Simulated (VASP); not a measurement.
# AlN (R3m) in VASP: notebook

Runs on AlN. Level: LDA. Tasks: single point.

All numbers are computed with VASP 6.6.1; they aren't measurements. Logs are shortened: lines on timing, memory, paths and dates and some standing lists are left out, and cuts for length are marked.

## 1. The cell of the first run

Symmetry: R3m, No. 160, trigonal system. The conventional cell has a = 3.078 Å, b = 3.078 Å, c = 7.483 Å, α = 90.00°, β = 90.00°, γ = 120.00°. Al (site symmetry 3m) has 4 N at 1.88 Å within 2.5 Å. Within 2.5 Å of N (site symmetry 3m) lie 4 Al at 1.88 Å.

## 2. Single point, LDA (equal xy, yz and zx engineering shears of -0.5 %)

Input file INCAR:

```
SYSTEM = AlN
ALGO     = Normal         ! electronic algorithm
EDIFF    = 1E-6           ! SCF threshold, eV
ENCUT    = 600            ! plane-wave cutoff, eV
GGA      = CA             ! functional
GGA_COMPAT= .FALSE.      
ISIF     = 2              ! what is computed and relaxed
ISMEAR   = 0              ! smearing method
LASPH    = .TRUE.         ! aspherical terms in the spheres
LCHARG   = .FALSE.        ! write CHGCAR
LREAL    = .FALSE.        ! projectors in reciprocal space
LWAVE    = .FALSE.        ! write WAVECAR
NBANDS   = 11             ! bands
NELM     = 120            ! most SCF steps
PREC     = Accurate       ! precision mode
SIGMA    = 0.01           ! smearing width, eV
```

Input file KPOINTS:

```
k-points
0
G
  8 8 8
  0 0 0
```

Input file POSCAR:

```
AlN
1.0
   -0.0108557155      2.1657152362      2.1657152362
    2.1657152362     -0.0108557155      2.1657152362
    2.1657152362      2.1657152362     -0.0108557155
Al N
1 1
Direct
   -0.0003620610     -0.0003620610     -0.0003620610
    0.2503620610      0.2503620610      0.2503620610
```

Potentials or basis: VASP PAW LDA potentials, release 64 (Al, N).

On the command line:

```
cat potpaw_LDA.64/Al/POTCAR potpaw_LDA.64/N/POTCAR > POTCAR
mpirun -np 1 vasp_std > vasp.out
```

OUTCAR:

```text
SYSTEM = AlN
   EDIFF = 1E-6
   ENCUT = 600
   GGA = CA
   ISIF = 2
   ISMEAR = 0
   LASPH = .TRUE.
   LREAL = .FALSE.
   NELM = 120
   PREC = Accurate

 ion  position               nearest neighbor table
   1  1.000  1.000  1.000-   2 1.88   2 1.88   2 1.88   2 1.88
   2  0.250  0.250  0.250-   1 1.88   1 1.88   1 1.88   1 1.88

  LATTYP: Found a trigonal (rhomboedric) cell.
 ALAT       =     3.0628030977
 COS(alpha) =     0.4949812503

  Lattice vectors:

 A1 = (  -0.0108557155,   2.1657152362,   2.1657152362)
 A2 = (   2.1657152362,  -0.0108557155,   2.1657152362)
 A3 = (   2.1657152362,   2.1657152362,  -0.0108557155)

Analysis of symmetry for initial positions (statically):
=====================================================================
 Subroutine PRICEL returns:
 Original cell was already a primitive cell.

 Routine SETGRP: Setting up the symmetry group for a
 trigonal (rhombohedral) supercell.

 Subroutine GETGRP returns: Found  6 space group operations
 (whereof  6 operations were pure point group operations)
 out of a pool of 12 trial point group operations.

The static configuration has the point symmetry C_3v.

Analysis of symmetry for dynamics (positions and initial velocities):
=====================================================================
 Subroutine PRICEL returns:
 Original cell was already a primitive cell.

 Routine SETGRP: Setting up the symmetry group for a
 trigonal (rhombohedral) supercell.

 Subroutine GETGRP returns: Found  6 space group operations
 (whereof  6 operations were pure point group operations)
 out of a pool of 12 trial point group operations.

The dynamic configuration has the point symmetry C_3v.

 Subroutine INISYM returns: Found  6 space group operations
 (whereof  6 operations are pure point group operations),
 and found     1 'primitive' translations

----------------------------------------------------------------------------------------

                                     Primitive cell

  volume of cell :      20.4686

  direct lattice vectors                    reciprocal lattice vectors
    -0.010855715  2.165715236  2.165715236    -0.229141953  0.230296320  0.230296320
     2.165715236 -0.010855715  2.165715236     0.230296320 -0.229141953  0.230296320
     2.165715236  2.165715236 -0.010855715     0.230296320  0.230296320 -0.229141953

  length of vectors
     3.062803098  3.062803098  3.062803098     0.398219569  0.398219569  0.398219569

  position of ions in fractional coordinates (direct lattice)
     0.999637939  0.999637939  0.999637939
     0.250362061  0.250362061  0.250362061

  ion indices of the primitive-cell ions
   primitive index   ion index
                 1           1
                 2           2

----------------------------------------------------------------------------------------

 KPOINTS: k-points

Automatic generation of k-mesh.
 Grid dimensions read from file:
 generate k-points for:    8    8    8

 Generating k-lattice:

  Cartesian coordinates                     Fractional coordinates (reciprocal lattice)
    -0.028642744  0.028787040  0.028787040     0.125000000 -0.000000000 -0.000000000
     0.028787040 -0.028642744  0.028787040    -0.000000000  0.125000000 -0.000000000
     0.028787040  0.028787040 -0.028642744    -0.000000000 -0.000000000  0.125000000

  Length of vectors
     0.049777446  0.049777446  0.049777446

  Shift w.r.t. Gamma in fractional coordinates (k-lattice)
     0.000000000  0.000000000  0.000000000

 Subroutine IBZKPT returns following result:
 ===========================================

 Found     65 irreducible k-points:

 Following reciprocal coordinates:
            Coordinates               Weight
  0.000000  0.000000  0.000000      1.000000
  0.125000  0.000000 -0.000000      6.000000
  0.250000  0.000000 -0.000000      6.000000
  0.375000  0.000000 -0.000000      6.000000
  0.500000  0.000000 -0.000000      3.000000
  0.125000  0.125000 -0.000000      6.000000
[... 16 lines left out ...]
  0.250000  0.125000  0.125000      6.000000
  0.375000  0.125000  0.125000      6.000000
 [... further k-points ...]
   k-points           NKPTS =     65   k-points in BZ     NKDIM =     65   number of bands    NBANDS=     11
   number of dos      NEDOS =    301   number of ions     NIONS =      2
   total plane-waves  NPLWV =  13824
   dimension x,y,z NGX =    24 NGY =   24 NGZ =   24
   dimension x,y,z NGXF=    48 NGYF=   48 NGZF=   48
   ions per type =               1   1
   NGX,Y,Z   is equivalent  to a cutoff of  13.03, 13.03, 13.03 a.u.
   NGXF,Y,Z  is equivalent  to a cutoff of  26.05, 26.05, 26.05 a.u.
 SYSTEM =  AlN
   PREC   = accura    normal or accurate (medium, high low for compatibility)
   ISTART =      0    job   : 0-new  1-cont  2-samecut
   ICHARG =      2    charge: 1-file 2-atom 10-const
   ISPIN  =      1    spin polarized calculation?
   LNONCOLLINEAR =      F non collinear calculations
   LSORBIT =      F    spin-orbit coupling
   LASPH  =      T    aspherical Exc in radial PAW
   ENCUT  =  600.0 eV  44.10 Ry    6.64 a.u.   6.12  6.12  6.12*2*pi/ulx,y,z
   NELM   =    120;   NELMIN=  2; NELMDL= -5     # of ELM steps
   EDIFF  = 0.1E-05   stopping-criterion for ELM
   LREAL  =      F    real-space projection
   EDIFFG = 0.1E-04   stopping-criterion for IOM
   NSW    =      0    number of steps for IOM
   IBRION =     -1    ionic relax: 0-MD 1-quasi-New 2-CG
   NFREE  =      0    steps in history (QN), initial steepest desc. (CG)
   ISIF   =      2    stress and relaxation
   ISYM   =      2    0-nonsym 1-usesym 2-fastsym
   POTIM  = 0.5000    time-step for ionic-motion
   TEBEG  =    0.0;   TEEND  =   0.0 temperature during run
   PSTRESS=    0.0 pullay stress
   NELECT =       8.0000    total number of electrons
   NUPDOWN=      -1.0000    fix difference up-down
   EMIN   =  10.00;   EMAX   =-10.00  energy-range for DOS
   EFERMI =   0.00;   METHOD = LEGACY
   ISMEAR =     0;   SIGMA  =   0.01  broadening in eV -4-tet -1-fermi 0-gaus
   EFERMI_NEDOS =   21; number of points for ismear=-14 and -15
   IALGO  =     38    algorithm
   IMIX   =      4    mixing-type and parameters
     AMIX     =   0.40;   BMIX     =  1.00
     AMIX_MAG =   1.60;   BMIX_MAG =  1.00
  volume/ion in A,a.u.               =      10.23        69.06
  Fermi-wavevector in a.u.,A,eV,Ry     =   1.196949  2.261906 19.492900  1.432688
  Thomas-Fermi vector in A             =   2.332877
   LORBIT       =      0    0 simple, 1 ext, 2 COOP (PROOUT), +10 PAW based schemes
   GGA     = CA    functional components
   LHFCALC =     F    Hartree Fock is set to
   AEXX    =    0.0000 exact exchange contribution
   IVDW    =     0    specifies the selected vdW correction
   LEPSILON=     F    determine dielectric tensor
   LRPA    =     F    only Hartree local field effects (RPA)
 non-spin polarized calculation
 Gauss-broadening in eV      SIGMA  =   0.01
  energy-cutoff  :      600.00
  volume of cell :       20.47
 maximum number of plane-waves:       700
   NGX = 13   NGY = 13   NGZ = 13

 number of electron       8.0000000 magnetization

 Free energy of the ion-electron system (eV)
  ---------------------------------------------------
  ext. energy  EPLUGINS =         0.00000000
  ---------------------------------------------------
  free energy    TOTEN  =       -16.37501660 eV

  energy without entropy =      -16.37501660  energy(sigma->0) =      -16.37501660

 E-fermi :   6.0145     XC(G=0): -11.3437

 val. band max:        5.9216876029   @ k =   0.0000   0.0000   0.0000
 cond. band min:       9.1068403125   @ k =   0.5000   0.5000  -0.0000
 fundamental gap:      3.1851527097
 Fermi energy:         6.0144936398

 k-point     1 :       0.0000    0.0000    0.0000
  band No.  band energies     occupation
      1      -9.0506      2.00000
      2       5.8552      2.00000
      3       5.8552      2.00000
      4       5.9217      2.00000
      5      10.2689      0.00000
      6      18.3193      0.00000
      7      18.3193      0.00000
      8      18.5199      0.00000
      9      23.5405      0.00000
     10      23.5405      0.00000
     11      24.9431      0.00000

 k-point     2 :       0.1250    0.0000   -0.0000
  band No.  band energies     occupation
      1      -8.8146      2.00000
      2       4.6856      2.00000
      3       5.7780      2.00000
      4       5.8336      2.00000
      5      11.1838      0.00000
      6      17.7857      0.00000
      7      18.5008      0.00000
      8      18.6621      0.00000
      9      21.9665      0.00000
     10      22.0342      0.00000
     11      23.9048      0.00000

 k-point     3 :       0.2500    0.0000   -0.0000
  band No.  band energies     occupation
      1      -8.1634      2.00000
      2       2.5719      2.00000
      3       5.6045      2.00000
      4       5.6513      2.00000
      5      12.4643      0.00000
      6      16.8110      0.00000
      7      18.1175      0.00000
      8      18.2193      0.00000
      9      22.0455      0.00000
     10      22.2078      0.00000
     11      23.1210      0.00000

 k-point     4 :       0.3750    0.0000   -0.0000
  band No.  band energies     occupation
      1      -7.3288      2.00000
      2       0.6937      2.00000
      3       5.4466      2.00000
      4       5.4852      2.00000
      5      13.1461      0.00000
      6      16.0571      0.00000
      7      17.2735      0.00000
      8      17.3670      0.00000
      9      23.4108      0.00000
     10      24.0545      0.00000
     11      24.2568      0.00000
[... 239 lines left out ...]
 k-point    22 :       0.1250    0.1250    0.1250
  band No.  band energies     occupation
      1      -8.8107      2.00000
      2       4.7466      2.00000
      3       5.7724      2.00000
      4       5.7724      2.00000
      5      11.1715      0.00000
      6      17.9281      0.00000
      7      18.4981      0.00000
      8      18.4981      0.00000
      9      21.9588      0.00000
     10      21.9588      0.00000
     11      23.8878      0.00000

 k-point    23 :       0.2500    0.1250    0.1250
  band No.  band energies     occupation
      1      -8.4330      2.00000
      2       3.6545      2.00000
      3       5.1784      2.00000
      4       5.8147      2.00000
      5      12.1434      0.00000
      6      17.3559      0.00000
      7      17.9288      0.00000
      8      18.7023      0.00000
      9      20.2103      0.00000
     10      22.5095      0.00000
     11      25.9611      0.00000

 k-point    24 :       0.3750    0.1250    0.1250
  band No.  band energies     occupation
      1      -7.7064      2.00000
      2       1.9296      2.00000
      3       4.6983      2.00000
      4       5.6341      2.00000
      5      13.2631      0.00000
      6      15.9787      0.00000
      7      17.5344      0.00000
      8      18.0193      0.00000
      9      21.1380      0.00000
     10      23.8368      0.00000
     11      25.6448      0.00000

 [... further k-points ...]

------------------------ aborting loop because EDIFF is reached ----------------------------------------

  FORCE on cell =-STRESS in cart. coord.  units (eV):
  Direction    XX          YY          ZZ          XY          YZ          ZX
  --------------------------------------------------------------------------------------
  -------------------------------------------------------------------------------------
  Total        0.0699172      0.0699172      0.0699172      0.1205734      0.1205734      0.1205734
  in kB        5.4727748      5.4727748      5.4727748      9.4378911      9.4378911      9.4378911
  external PRESSURE =       5.4727748 kB  Pullay stress =       0.0000000 kB

 VOLUME and BASIS-vectors are now :
 -----------------------------------------------------------------------------
  energy-cutoff  :      600.00
  volume of cell :       20.47
      direct lattice vectors                 reciprocal lattice vectors
    -0.010855715  2.165715236  2.165715236    -0.229141953  0.230296320  0.230296320
     2.165715236 -0.010855715  2.165715236     0.230296320 -0.229141953  0.230296320
     2.165715236  2.165715236 -0.010855715     0.230296320  0.230296320 -0.229141953

 POSITION                                       TOTAL-FORCE (eV/Angst)
 -----------------------------------------------------------------------------------
      4.31901      4.31901      4.31901        -0.001381     -0.001381     -0.001381
      1.08171      1.08171      1.08171         0.001381      0.001381      0.001381
 -----------------------------------------------------------------------------------
    total drift:                               -0.000012     -0.000012     -0.000012

  FREE ENERGIE OF THE ION-ELECTRON SYSTEM (eV)
  ---------------------------------------------------
  free  energy   TOTEN  =       -16.3750165961 eV

  energy  without entropy=      -16.3750165961  energy(sigma->0) =      -16.37501660
```

Run time: 8.4 s. Hardware: 1 thread of Intel Xeon 8481C, shared host; peak memory 0.13 GiB.

What came out:

```
Free energy            : -16.3750 eV
Pressure               : 0.5 GPa
Band gap on the k mesh : 3.19 eV (least direct gap 4.35 eV)
```

Forces on the atoms (eV/Å):
```
Al  -0.001 -0.001 -0.001
N    0.001  0.001  0.001
```

Stress tensor (GPa, compression positive):
```
0.55 0.94 0.94
0.94 0.55 0.94
0.94 0.94 0.55
```

Levels at points of the mesh, in eV from the valence-band top:
| k point | band 1 | band 2 | band 3 | band 4 | band 5 | band 6 | band 7 | band 8 | band 9 |
| --- | --- | --- | --- | --- | --- | --- | --- | --- | --- |
| (0.00, 0.00, 0.00) | -14.97 | -0.07 | -0.07 | 0.00 | 4.35 | 12.40 | 12.40 | 12.60 | 17.62 |
| (0.50, 0.00, 0.00) | -12.81 | -6.04 | -0.54 | -0.50 | 7.41 | 9.84 | 11.01 | 11.11 | 17.93 |
| (0.50, 0.50, 0.00) | -12.12 | -5.05 | -1.89 | -1.82 | 3.19 | 8.47 | 13.94 | 15.64 | 15.69 |
| (0.50, 0.50, 0.50) | -12.77 | -6.00 | -0.57 | -0.57 | 7.32 | 9.85 | 10.94 | 10.94 | 17.93 |

Caveat: the cell differs from its parent crystal (equal xy, yz and zx engineering shears of -0.5 %). A k mesh can miss the band edges.

## 3. Single point, LDA (equal xy, yz and zx engineering shears of +0.5 %)

Input file INCAR:

```
SYSTEM = AlN
ALGO = Normal ; EDIFF = 1E-6
ENCUT = 600 ; GGA = CA
GGA_COMPAT = .FALSE. ; ISIF = 2
ISMEAR = 0 ; LASPH = .TRUE.
LCHARG = .FALSE. ; LREAL = .FALSE.
LWAVE = .FALSE. ; NBANDS = 11
NELM = 120 ; PREC = Accurate
SIGMA = 0.01
```

KPOINTS is that of step 2.

Input file POSCAR:

```
AlN
1.0
    0.0108557155      2.1765709517      2.1765709517
    2.1765709517      0.0108557155      2.1765709517
    2.1765709517      2.1765709517      0.0108557155
Al N
1 1
Direct
    0.0003558245      0.0003558245      0.0003558245
    0.2496441755      0.2496441755      0.2496441755
```

Potentials or basis: VASP PAW LDA potentials, release 64 (Al, N).

On the command line:

```
cat potpaw_LDA.64/Al/POTCAR potpaw_LDA.64/N/POTCAR > POTCAR
mpirun -np 1 vasp_std > vasp.out
```

Run time: 10 s. Hardware: 1 thread of Intel Xeon 8481C, shared host; peak memory 0.14 GiB.

It converged, with:

* Free energy: -16.3750 eV
* Pressure: 0.5 GPa
* Band gap on the k mesh: 3.21 eV (least direct gap 4.37 eV)

Stress tensor (GPa, compression positive):
```
 0.55 -0.95 -0.95
-0.95  0.55 -0.95
-0.95 -0.95  0.55
```

Levels at points of the mesh, in eV from the valence-band top:
```
           k point  band 1  band 2  band 3  band 4  band 5  band 6  band 7  band 8
(0.00, 0.00, 0.00)  -14.95   -0.07    0.00    0.00    4.37   12.36   12.55   12.55
(0.50, 0.00, 0.00)  -12.77   -6.00   -0.54   -0.50    7.39    9.86   10.98   11.07
(0.50, 0.50, 0.00)  -12.10   -5.03   -1.87   -1.80    3.21    8.49   13.97   15.67
(0.50, 0.50, 0.50)  -12.81   -6.04   -0.47   -0.47    7.47    9.86   11.13   11.13
```

Caveat: the cell differs from its parent crystal (equal xy, yz and zx engineering shears of +0.5 %). A k mesh can miss the band edges.

## 4. Single point, LDA (atom 1 moved by [0.01, 0.01, 0.01] A)

Input file INCAR:

```
SYSTEM = AlN
PREC = Accurate
ENCUT = 600
EDIFF = 1E-6
ISMEAR = 0
SIGMA = 0.01
LREAL = .False.
LASPH = .True.
NELM = 120
ALGO = Normal
ISIF = 2
LWAVE = .False.
LCHARG = .False.
GGA = CA
NBANDS = 11
GGA_COMPAT = .False.
```

Input file KPOINTS:

```
regular mesh
0
Gamma
  8 8 8
  0 0 0
```

Input file POSCAR:

```
AlN
1.0
    0.0000000000      2.1711430940      2.1711430940
    2.1711430940      0.0000000000      2.1711430940
    2.1711430940      2.1711430940      0.0000000000
Al N
1 1
Direct
    0.0023029343      0.0023029343      0.0023029343
    0.2500000000      0.2500000000      0.2500000000
```

On the command line:

```
cat potpaw_LDA.64/Al/POTCAR potpaw_LDA.64/N/POTCAR > POTCAR
mpirun -np 1 vasp_std > vasp.out
```

It took 10 s on 1 thread of Intel Xeon 8481C, shared host; peak memory 0.14 GiB.

The run converged. Its results:

| Property | Result |
| --- | --- |
| Free energy | -16.3736 eV |
| Pressure | 0.6 GPa |
| Largest force | 0.275 eV/Å |
| Band gap on the k mesh | 3.20 eV (least direct gap 4.37 eV) |

Forces in eV/Å, atoms in the order of the input:
```
Al  -0.159 -0.159 -0.159
N    0.159  0.159  0.159
```

Stress tensor (GPa, compression positive):
```
0.58 0.79 0.79
0.79 0.58 0.79
0.79 0.79 0.58
```

Levels at points of the mesh, in eV from the valence-band top:
| k point | band 1 | band 2 | band 3 | band 4 | band 5 | band 6 | band 7 | band 8 |
| --- | --- | --- | --- | --- | --- | --- | --- | --- |
| (0.00, 0.00, 0.00) | -14.95 | -0.08 | 0.00 | 0.00 | 4.37 | 12.48 | 12.48 | 12.49 |
| (0.50, 0.00, 0.00) | -12.78 | -6.00 | -0.55 | -0.49 | 7.41 | 9.86 | 11.02 | 11.07 |
| (0.50, 0.50, 0.50) | -12.78 | -6.03 | -0.49 | -0.49 | 7.38 | 9.84 | 11.06 | 11.06 |
| (0.50, 0.50, 0.00) | -12.10 | -5.04 | -1.86 | -1.82 | 3.20 | 8.49 | 13.96 | 15.68 |

Caveat: the cell differs from its parent crystal (atom 1 moved by [0.01, 0.01, 0.01] A). A k mesh can miss the band edges.

## 5. Summary

| cell | gap on the mesh (eV) | pressure (GPa) |
| --- | --- | --- |
| a = 3.063 Å, angles 60.3°, 2 atoms, atomic positions A | 3.19 | 0.5 |
| a = 3.078 Å, angles 59.7°, 2 atoms, atomic positions B | 3.21 | 0.5 |
| a = 3.070 Å, angles 60.0°, 2 atoms, atomic positions C | 3.20 | 0.6 |

Alike in all rows: task single point; level LDA; potentials or basis VASP PAW LDA potentials, release 64 (Al, N); no spin polarisation; k mesh 8 × 8 × 8; cutoff (eV) 600; smearing gaussian 0.01 eV.

Absolute energies hang on the potentials; compare differences alone.
